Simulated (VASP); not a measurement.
# KF (P6_3/mmc) in VASP: a series of runs

KF is run at these levels: PBE, r2SCAN; tasks: single point.

All numbers are computed with VASP 6.6.1; they aren't measurements. Logs are shortened: lines on timing, memory, paths and dates and some standing lists are left out, and cuts for length are marked.

**1. The cell of the first run**

Symmetry: P6_3/mmc, No. 194, hexagonal system. Conventional cell: a = 4.704 Å, b = 4.704 Å, c = 5.529 Å, α = 90.00°, β = 90.00°, γ = 120.00°. Within 3.6 Å of K (site symmetry -6m2) lie 5 F at 2.72 to 2.76 Å. Within 3.6 Å of F (site symmetry -6m2) lie 5 K at 2.72 to 2.76 Å.

**2. Single point, PBE (strain +4.9%)**

The input, INCAR:

```
SYSTEM = KF
PREC = Accurate ; ENCUT = 520
EDIFF = 1E-6 ; ISMEAR = -1
SIGMA = 0.02 ; LREAL = .FALSE.
LASPH = .TRUE. ; NELM = 60
ALGO = Normal ; ISIF = 2
LWAVE = .FALSE. ; LCHARG = .FALSE.
GGA = PE ; NBANDS = 24
```

The input, KPOINTS:

```
regular mesh
0
G
  6 6 6
  0 0 0
```

The input, POSCAR:

```
KF
1.0
    4.7043188255      0.0000000000      0.0000000000
   -2.3521594128      4.0740596104      0.0000000000
    0.0000000000      0.0000000000      5.5290619965
K F
2 2
Direct
    0.3333333333      0.6666666667     -0.0625000000
    0.6666666667      0.3333333333      0.4375000000
    0.3333333333      0.6666666667      0.4375000000
    0.6666666667      0.3333333333      0.9375000000
```

Potentials or basis: VASP PAW PBE potentials, release 64 (K_sv, F).

The run is started by

```sh
$ cat potpaw_PBE.64/K_sv/POTCAR potpaw_PBE.64/F/POTCAR > POTCAR
$ mpirun -np 1 vasp_std > vasp.out
```

OUTCAR:

```text
SYSTEM = KF
   PREC = Accurate
   ENCUT = 520
   EDIFF = 1E-6
   ISMEAR = -1
   LREAL = .FALSE.
   LASPH = .TRUE.
   NELM = 60
   ISIF = 2
   GGA = PE

 ion  position               nearest neighbor table
   1  0.333  0.667  0.938-   4 2.72   4 2.72   4 2.72   3 2.76   3 2.76
   2  0.667  0.333  0.438-   3 2.72   3 2.72   3 2.72   4 2.76   4 2.76
   3  0.333  0.667  0.438-   2 2.72   2 2.72   2 2.72   1 2.76   1 2.76
   4  0.667  0.333  0.938-   1 2.72   1 2.72   1 2.72   2 2.76   2 2.76

  LATTYP: Found a hexagonal cell.
 ALAT       =     4.7043188255
 C/A-ratio  =     1.1753161726

  Lattice vectors:

 A1 = (   4.7043188255,   0.0000000000,   0.0000000000)
 A2 = (  -2.3521594128,   4.0740596104,   0.0000000000)
 A3 = (   0.0000000000,   0.0000000000,   5.5290619965)

Analysis of symmetry for initial positions (statically):
=====================================================================
 Subroutine PRICEL returns:
 Original cell was already a primitive cell.

 Routine SETGRP: Setting up the symmetry group for a
 hexagonal supercell.

 Subroutine GETGRP returns: Found 24 space group operations
 (whereof  6 operations were pure point group operations)
 out of a pool of 24 trial point group operations.

The static configuration has the point symmetry C_3v.
 The point group associated with its full space group is D_6h.

Analysis of symmetry for dynamics (positions and initial velocities):
=====================================================================
 Subroutine PRICEL returns:
 Original cell was already a primitive cell.

 Routine SETGRP: Setting up the symmetry group for a
 hexagonal supercell.

 Subroutine GETGRP returns: Found 24 space group operations
 (whereof  6 operations were pure point group operations)
 out of a pool of 24 trial point group operations.

The dynamic configuration has the point symmetry C_3v.
 The point group associated with its full space group is D_6h.

 Subroutine INISYM returns: Found 24 space group operations
 (whereof  6 operations are pure point group operations),
 and found     1 'primitive' translations

----------------------------------------------------------------------------------------

                                     Primitive cell

  volume of cell :     105.9682

  direct lattice vectors                    reciprocal lattice vectors
     4.704318825  0.000000000  0.000000000     0.212570627  0.122727708  0.000000000
    -2.352159413  4.074059610  0.000000000     0.000000000  0.245455417  0.000000000
     0.000000000  0.000000000  5.529061997     0.000000000  0.000000000  0.180862504

  length of vectors
     4.704318825  4.704318826  5.529061997     0.245455417  0.245455417  0.180862504

  position of ions in fractional coordinates (direct lattice)
     0.333333333  0.666666667  0.937500000
     0.666666667  0.333333333  0.437500000
     0.333333333  0.666666667  0.437500000
     0.666666667  0.333333333  0.937500000

  ion indices of the primitive-cell ions
   primitive index   ion index
                 1           1
                 2           2
                 3           3
                 4           4

----------------------------------------------------------------------------------------

 KPOINTS: regular mesh

Automatic generation of k-mesh.
 Grid dimensions read from file:
 generate k-points for:    6    6    6

 Generating k-lattice:

  Cartesian coordinates                     Fractional coordinates (reciprocal lattice)
     0.035428438  0.020454618  0.000000000     0.166666667  0.000000000  0.000000000
     0.000000000  0.040909236  0.000000000     0.000000000  0.166666667  0.000000000
     0.000000000  0.000000000  0.030143751     0.000000000  0.000000000  0.166666667

  Length of vectors
     0.040909236  0.040909236  0.030143751

  Shift w.r.t. Gamma in fractional coordinates (k-lattice)
     0.000000000  0.000000000  0.000000000

 Subroutine IBZKPT returns following result:
 ===========================================

 Found     28 irreducible k-points:

 Following reciprocal coordinates:
            Coordinates               Weight
  0.000000  0.000000  0.000000      1.000000
  0.166667 -0.000000  0.000000      6.000000
  0.333333  0.000000  0.000000      6.000000
  0.500000  0.000000  0.000000      3.000000
  0.166667  0.166667  0.000000      6.000000
  0.333333  0.166667  0.000000     12.000000
[... 16 lines left out ...]
  0.166667 -0.000000  0.500000      6.000000
  0.333333  0.000000  0.500000      6.000000
 [... further k-points ...]
   k-points           NKPTS =     28   k-points in BZ     NKDIM =     28   number of bands    NBANDS=     24
   number of dos      NEDOS =    301   number of ions     NIONS =      4
   total plane-waves  NPLWV =  54432
   dimension x,y,z NGX =    36 NGY =   36 NGZ =   42
   dimension x,y,z NGXF=    72 NGYF=   72 NGZF=   84
   ions per type =               2   2
   NGX,Y,Z   is equivalent  to a cutoff of  12.72, 12.72, 12.63 a.u.
   NGXF,Y,Z  is equivalent  to a cutoff of  25.44, 25.44, 25.26 a.u.
 SYSTEM =  KF
   PREC   = accura    normal or accurate (medium, high low for compatibility)
   ISTART =      0    job   : 0-new  1-cont  2-samecut
   ICHARG =      2    charge: 1-file 2-atom 10-const
   ISPIN  =      1    spin polarized calculation?
   LNONCOLLINEAR =      F non collinear calculations
   LSORBIT =      F    spin-orbit coupling
   LASPH  =      T    aspherical Exc in radial PAW
   ENCUT  =  520.0 eV  38.22 Ry    6.18 a.u.   8.75  8.75 10.28*2*pi/ulx,y,z
   NELM   =     60;   NELMIN=  2; NELMDL= -5     # of ELM steps
   EDIFF  = 0.1E-05   stopping-criterion for ELM
   LREAL  =      F    real-space projection
   EDIFFG = 0.1E-04   stopping-criterion for IOM
   NSW    =      0    number of steps for IOM
   IBRION =     -1    ionic relax: 0-MD 1-quasi-New 2-CG
   NFREE  =      0    steps in history (QN), initial steepest desc. (CG)
   ISIF   =      2    stress and relaxation
   ISYM   =      2    0-nonsym 1-usesym 2-fastsym
   POTIM  = 0.5000    time-step for ionic-motion
   TEBEG  =    0.0;   TEEND  =   0.0 temperature during run
   PSTRESS=    0.0 pullay stress
   NELECT =      32.0000    total number of electrons
   NUPDOWN=      -1.0000    fix difference up-down
   EMIN   =  10.00;   EMAX   =-10.00  energy-range for DOS
   EFERMI =   0.00;   METHOD = LEGACY
   ISMEAR =    -1;   SIGMA  =   0.02  broadening in eV -4-tet -1-fermi 0-gaus
   EFERMI_NEDOS =   21; number of points for ismear=-14 and -15
   IALGO  =     38    algorithm
   IMIX   =      4    mixing-type and parameters
     AMIX     =   0.40;   BMIX     =  1.00
     AMIX_MAG =   1.60;   BMIX_MAG =  1.00
  volume/ion in A,a.u.               =      26.49       178.78
  Fermi-wavevector in a.u.,A,eV,Ry     =   1.098330  2.075543 16.413108  1.206329
  Thomas-Fermi vector in A             =   2.234706
   LORBIT       =      0    0 simple, 1 ext, 2 COOP (PROOUT), +10 PAW based schemes
   GGA     = PE    functional components
   LHFCALC =     F    Hartree Fock is set to
   AEXX    =    0.0000 exact exchange contribution
   IVDW    =     0    specifies the selected vdW correction
   LEPSILON=     F    determine dielectric tensor
   LRPA    =     F    only Hartree local field effects (RPA)
 non-spin polarized calculation
  energy-cutoff  :      520.00
  volume of cell :      105.97
 maximum number of plane-waves:      2871
 NGX is ok and might be reduce to    36

 number of electron      31.9999983 magnetization

 Free energy of the ion-electron system (eV)
  ---------------------------------------------------
  ext. energy  EPLUGINS =         0.00000000
  ---------------------------------------------------
  free energy    TOTEN  =       -16.40696938 eV

  energy without entropy =      -16.40696938  energy(sigma->0) =      -16.40696938

 E-fermi :  -3.1286     XC(G=0):  -6.8644

 val. band max:       -3.5960533200   @ k =   0.0000   0.0000   0.0000
 cond. band min:       1.3470405940   @ k =   0.0000   0.0000   0.0000
 fundamental gap:      4.9430939140
 Fermi energy:        -3.1286096028

 k-point     1 :       0.0000    0.0000    0.0000
  band No.  band energies     occupation
      1     -30.2190      2.00000
      2     -30.1600      2.00000
      3     -22.1787      2.00000
      4     -22.1786      2.00000
      5     -13.8708      2.00000
      6     -13.7478      2.00000
[... 16 lines left out ...]
     23       6.7044      0.00000
     24       7.7340      0.00000

 k-point     2 :       0.1667   -0.0000    0.0000
  band No.  band energies     occupation
      1     -30.2139      2.00000
      2     -30.1619      2.00000
      3     -22.1856      2.00000
      4     -22.1852      2.00000
      5     -13.8500      2.00000
      6     -13.7607      2.00000
[... 16 lines left out ...]
     23       6.8487      0.00000
     24       7.7928      0.00000

 k-point     3 :       0.3333    0.0000    0.0000
  band No.  band energies     occupation
      1     -30.2017      2.00000
      2     -30.1676      2.00000
      3     -22.1992      2.00000
      4     -22.1986      2.00000
      5     -13.7972      2.00000
      6     -13.7842      2.00000
[... 16 lines left out ...]
     23       7.1193      0.00000
     24       7.2292      0.00000

 k-point     4 :       0.5000    0.0000    0.0000
  band No.  band energies     occupation
      1     -30.1928      2.00000
      2     -30.1732      2.00000
      3     -22.2059      2.00000
      4     -22.2054      2.00000
      5     -13.7953      2.00000
      6     -13.7556      2.00000
[... 16 lines left out ...]
     23       7.3406      0.00000
     24       7.4931      0.00000

 k-point     5 :       0.1667    0.1667    0.0000
  band No.  band energies     occupation
      1     -30.2051      2.00000
      2     -30.1658      2.00000
      3     -22.1958      2.00000
      4     -22.1952      2.00000
      5     -13.8126      2.00000
      6     -13.7887      2.00000
[... 451 lines left out ...]
 k-point    22 :       0.0000    0.0000    0.5000
  band No.  band energies     occupation
      1     -30.1883      2.00000
      2     -30.1883      2.00000
      3     -22.1941      2.00000
      4     -22.1941      2.00000
      5     -13.6884      2.00000
      6     -13.6884      2.00000
[... 16 lines left out ...]
     23       8.3828      0.00000
     24       8.3833      0.00000

 k-point    23 :       0.1667   -0.0000    0.5000
  band No.  band energies     occupation
      1     -30.1867      2.00000
      2     -30.1867      2.00000
      3     -22.2010      2.00000
      4     -22.2010      2.00000
      5     -13.6983      2.00000
      6     -13.6983      2.00000
[... 16 lines left out ...]
     23       7.8717      0.00000
     24       7.8717      0.00000

 k-point    24 :       0.3333    0.0000    0.5000
  band No.  band energies     occupation
      1     -30.1833      2.00000
      2     -30.1833      2.00000
      3     -22.2147      2.00000
      4     -22.2147      2.00000
      5     -13.7093      2.00000
      6     -13.7093      2.00000
[... 16 lines left out ...]
     23       7.3988      0.00000
     24       7.3988      0.00000

 [... further k-points ...]
[... 5 lines left out ...]
  --------------------------------------------------------------------------------------
  -------------------------------------------------------------------------------------
  Total       -1.1641296     -1.1641296     -1.2672684      0.0000000      0.0000000      0.0000000
  in kB      -17.6009588    -17.6009588    -19.1603570      0.0000000      0.0000000      0.0000000
  external PRESSURE =     -18.1207582 kB  Pullay stress =       0.0000000 kB

 VOLUME and BASIS-vectors are now :
 -----------------------------------------------------------------------------
  energy-cutoff  :      520.00
  volume of cell :      105.97
      direct lattice vectors                 reciprocal lattice vectors
     4.704318825  0.000000000  0.000000000     0.212570627  0.122727708  0.000000000
    -2.352159413  4.074059610  0.000000000     0.000000000  0.245455417  0.000000000
     0.000000000  0.000000000  5.529061997     0.000000000  0.000000000  0.180862504

 POSITION                                       TOTAL-FORCE (eV/Angst)
 -----------------------------------------------------------------------------------
     -0.00000      2.71604      5.18350         0.000000      0.000000     -0.000000
      2.35216      1.35802      2.41896        -0.000000     -0.000000      0.000000
     -0.00000      2.71604      2.41896        -0.000000     -0.000000     -0.000000
      2.35216      1.35802      5.18350         0.000000      0.000000      0.000000
 -----------------------------------------------------------------------------------
    total drift:                               -0.000001     -0.000000     -0.000018

  FREE ENERGIE OF THE ION-ELECTRON SYSTEM (eV)
  ---------------------------------------------------
  free  energy   TOTEN  =       -16.4069693827 eV

  energy  without entropy=      -16.4069693826  energy(sigma->0) =      -16.40696938
```

It took 47 s on 1 thread of Intel Xeon Platinum 8488C (Sapphire Rapids), shared host; peak memory 0.24 GiB.

Results:

```yaml
Free_energy: -16.4070 eV
Pressure: -1.8 GPa
Band_gap_on_the_k_mesh: 4.94 eV
```

Caveat: the cell differs from its parent crystal (strain +4.9%); the structure was generated, so it needn't be the stable form of KF. A k mesh can miss the band edges.

**3. Single point, r2SCAN (strain +4.9%)**

POSCAR is that of step 2.

The input, INCAR.step1:

```
ALGO = Normal ; EDIFF = 1E-4
ENCUT = 520 ; GGA = PE
ISMEAR = 0 ; LASPH = T
LCHARG = F ; LREAL = F
LWAVE = T ; NBANDS = 24
NELM = 60 ; PREC = Accurate
SIGMA = 0.01
```

The input, INCAR.step2:

```
ALGO = Normal ; EDIFF = 1E-6
ENCUT = 520 ; ISIF = 2
ISMEAR = 0 ; ISTART = 1
LASPH = T ; LCHARG = F
LMIXTAU = T ; LREAL = F
LWAVE = F ; METAGGA = R2SCAN
NBANDS = 24 ; NELM = 60
PREC = Accurate ; SIGMA = 0.01
```

The input, KPOINTS:

```
k-points
0
Gamma
  6 6 6
```

Potentials or basis: VASP PAW PBE potentials, release 64 (K_sv, F).

The run is started by

```sh
$ cat potpaw_PBE.64/K_sv/POTCAR potpaw_PBE.64/F/POTCAR > POTCAR
$ cp INCAR.step1 INCAR
$ mpirun -np 1 vasp_std > vasp.out
$ cp INCAR.step2 INCAR
$ mpirun -np 1 vasp_std > vasp.out
```

OUTCAR:

```text
EDIFF = 1E-6
   ENCUT = 520
   ISIF = 2
   ISMEAR = 0
   ISTART = 1
   LASPH = T
   LREAL = F
   METAGGA = R2SCAN
   NELM = 60
   PREC = Accurate

 ion  position               nearest neighbor table
   1  0.333  0.667  0.938-   4 2.72   4 2.72   4 2.72   3 2.76   3 2.76
   2  0.667  0.333  0.438-   3 2.72   3 2.72   3 2.72   4 2.76   4 2.76
   3  0.333  0.667  0.438-   2 2.72   2 2.72   2 2.72   1 2.76   1 2.76
   4  0.667  0.333  0.938-   1 2.72   1 2.72   1 2.72   2 2.76   2 2.76

  LATTYP: Found a hexagonal cell.
[... 843 lines left out ...]
     24       7.7637      0.00000

 [... further k-points ...]
[... 5 lines left out ...]
  --------------------------------------------------------------------------------------
  -------------------------------------------------------------------------------------
  Total       -1.7585867     -1.7585867     -2.0823511      0.0000000      0.0000000      0.0000000
  in kB      -26.5888023    -26.5888023    -31.4839307      0.0000000      0.0000000      0.0000000
  external PRESSURE =     -28.2205118 kB  Pullay stress =       0.0000000 kB

 VOLUME and BASIS-vectors are now :
 -----------------------------------------------------------------------------
  energy-cutoff  :      520.00
  volume of cell :      105.97
      direct lattice vectors                 reciprocal lattice vectors
     4.704318825  0.000000000  0.000000000     0.212570627  0.122727708  0.000000000
    -2.352159413  4.074059610  0.000000000     0.000000000  0.245455417  0.000000000
     0.000000000  0.000000000  5.529061997     0.000000000  0.000000000  0.180862504

 POSITION                                       TOTAL-FORCE (eV/Angst)
 -----------------------------------------------------------------------------------
     -0.00000      2.71604      5.18350        -0.000000      0.000000      0.000000
      2.35216      1.35802      2.41896        -0.000000     -0.000000     -0.000000
     -0.00000      2.71604      2.41896        -0.000000     -0.000000     -0.000000
      2.35216      1.35802      5.18350         0.000000      0.000000      0.000000
 -----------------------------------------------------------------------------------
    total drift:                               -0.000001     -0.000000     -0.000018

  FREE ENERGIE OF THE ION-ELECTRON SYSTEM (eV)
  ---------------------------------------------------
  free  energy   TOTEN  =       -29.5726028062 eV

  energy  without entropy=      -29.5726028062  energy(sigma->0) =      -29.57260281
```

OUTCAR.step1:

```text
EDIFF = 1E-4
   ENCUT = 520
   GGA = PE
   ISMEAR = 0
[... 880 lines left out ...]
     -0.00000      2.71604      5.18350        -0.000000      0.000000      0.000000
      2.35216      1.35802      2.41896         0.000000      0.000000     -0.000000
     -0.00000      2.71604      2.41896        -0.000000      0.000000      0.000000
      2.35216      1.35802      5.18350         0.000000     -0.000000     -0.000000
 -----------------------------------------------------------------------------------
    total drift:                               -0.000001     -0.000000     -0.000018

  FREE ENERGIE OF THE ION-ELECTRON SYSTEM (eV)
  ---------------------------------------------------
  free  energy   TOTEN  =       -16.4069623492 eV

  energy  without entropy=      -16.4069623492  energy(sigma->0) =      -16.40696235
```

OSZICAR.step1:

```text
N       E                     dE             d eps       ncg     rms          rms(c)
DAV:   1     0.265390132713E+03    0.26539E+03   -0.15768E+04  1344   0.122E+03
DAV:   2    -0.140148791700E+01   -0.26679E+03   -0.25319E+03  1760   0.352E+02
DAV:   3    -0.183379390817E+02   -0.16936E+02   -0.16845E+02  1968   0.784E+01
DAV:   4    -0.195014849520E+02   -0.11635E+01   -0.11626E+01  2152   0.131E+01
DAV:   5    -0.195123694245E+02   -0.10884E-01   -0.10884E-01  1856   0.144E+00    0.919E+00
DAV:   6    -0.165261001814E+02    0.29863E+01   -0.10598E+01  1576   0.178E+01    0.458E+00
DAV:   7    -0.164244487144E+02    0.10165E+00   -0.45546E-01  1872   0.350E+00    0.295E+00
DAV:   8    -0.163909975528E+02    0.33451E-01   -0.18300E-01  1616   0.336E+00    0.512E-01
DAV:   9    -0.163985395264E+02   -0.75420E-02   -0.27091E-02  1608   0.819E-01    0.222E-01
DAV:  10    -0.164073489503E+02   -0.88094E-02   -0.98699E-03  1408   0.617E-01    0.165E-01
DAV:  11    -0.164069376676E+02    0.41128E-03   -0.28614E-03  1728   0.285E-01    0.369E-02
DAV:  12    -0.164069623492E+02   -0.24682E-04   -0.24321E-04  1440   0.711E-02
   1 F= -.16406962E+02 E0= -.16406962E+02  d E =-.129130E-27
```

It took 2.7 min on 1 thread of Intel Xeon Platinum 8488C (Sapphire Rapids), shared host; peak memory 0.26 GiB.

What came out:

- Free energy: -29.5726 eV
- Pressure: -2.8 GPa
- Band gap on the k mesh: 5.57 eV

Levels at points of the mesh, in eV from the valence-band top:
| k point | band 13 | band 14 | band 15 | band 16 | band 17 | band 18 | band 19 | band 20 |
| --- | --- | --- | --- | --- | --- | --- | --- | --- |
| (0.00, 0.00, 0.00) | -0.21 | -0.21 | -0.20 | 0.00 | 5.57 | 10.08 | 10.82 | 10.87 |
| (0.50, 0.00, 0.00) | -0.18 | -0.14 | -0.09 | -0.08 | 7.43 | 9.06 | 9.15 | 10.02 |
| (0.00, 0.00, 0.50) | -0.24 | -0.24 | -0.24 | -0.24 | 7.08 | 7.08 | 11.16 | 11.16 |
| (0.50, 0.00, 0.50) | -0.21 | -0.21 | -0.15 | -0.15 | 8.15 | 8.15 | 10.51 | 10.51 |

Caveat: the cell differs from its parent crystal (strain +4.9%); the structure was generated, so it needn't be the stable form of KF; the PAW data sets were made with another functional, which shifts forces and pressure a little. A k mesh can miss the band edges.
